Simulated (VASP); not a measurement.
**SnO2: single point with LDA**

SnO2:

```xyz
3
Lattice="1.6681 0.8890 4.0814 -1.6681 0.8890 4.0814 0.0000 -1.7780 4.0814" Properties=species:S:1:pos:R:3 pbc="T T T"
Sn    0.0000    0.0000    6.1221
O     0.0000    0.0000    3.0021
O     0.0000    0.0000    9.2420
```

This cell differs from its parent crystal: strain +0.0400 x Voigt [1, -1, 0, 0, 0, 0].

```json
{
  "Program": "VASP 6.6.1",
  "Task": "single point",
  "Functional": "LDA",
  "Potentials or basis": "VASP PAW LDA potentials, release 64 (Sn_d, O)",
  "Cutoff": "520 eV",
  "k mesh": "12 × 12 × 12",
  "Occupations": "gaussian, width 0.05 eV",
  "Spin": "no spin polarisation",
  "Dipole correction": "no",
  "Further INCAR settings": "ALGO = Normal; EDIFF = 1e-07; NBANDS = 20"
}
```

```json
{
  "Pressure": "2.2 GPa",
  "Largest force": "0.278 eV/Å",
  "Band gap on the k mesh": "1.51 eV (least direct gap 1.54 eV)"
}
```

Forces on the atoms (eV/Å):
```
Sn   0.000  0.000  0.000
O    0.000 -0.250  0.123
O    0.000  0.250 -0.123
```

Stress tensor (GPa, compression positive):
```
-6.79  0.00  0.00
 0.00 12.52 -0.56
 0.00 -0.56  0.97
```

Levels at points of the mesh, in eV from the valence-band top:
| k point | band 11 | band 12 | band 13 | band 14 | band 15 | band 16 |
| --- | --- | --- | --- | --- | --- | --- |
| (0.00, 0.00, 0.00) | -1.61 | -1.38 | -0.03 | 1.51 | 5.07 | 9.77 |
| (0.50, 0.00, 0.00) | -2.22 | -1.41 | -1.07 | 5.53 | 8.08 | 9.29 |
| (0.50, 0.50, 0.00) | -1.01 | -0.83 | -0.34 | 4.38 | 6.10 | 11.06 |
| (0.00, 0.00, 0.50) | -2.25 | -1.43 | -1.42 | 5.29 | 7.24 | 10.21 |
| (0.50, 0.00, 0.50) | -1.26 | -0.57 | 0.00 | 4.89 | 6.86 | 10.58 |
| (0.50, 0.50, 0.50) | -1.84 | -1.40 | -1.14 | 3.73 | 5.76 | 10.40 |

Wall time 5.1 min on 1 thread of Intel(R) Xeon(R) 6975P-C (Granite Rapids), on a shared host, peak memory 0.42 GiB.

Caveat: the cell differs from its parent crystal (strain +0.0400 x Voigt [1, -1, 0, 0, 0, 0]); the stress differs along the axes, from -7 to 13 GPa; spin-orbit coupling is left out, which moves the levels of the heavy elements. A k mesh can miss the band edges.
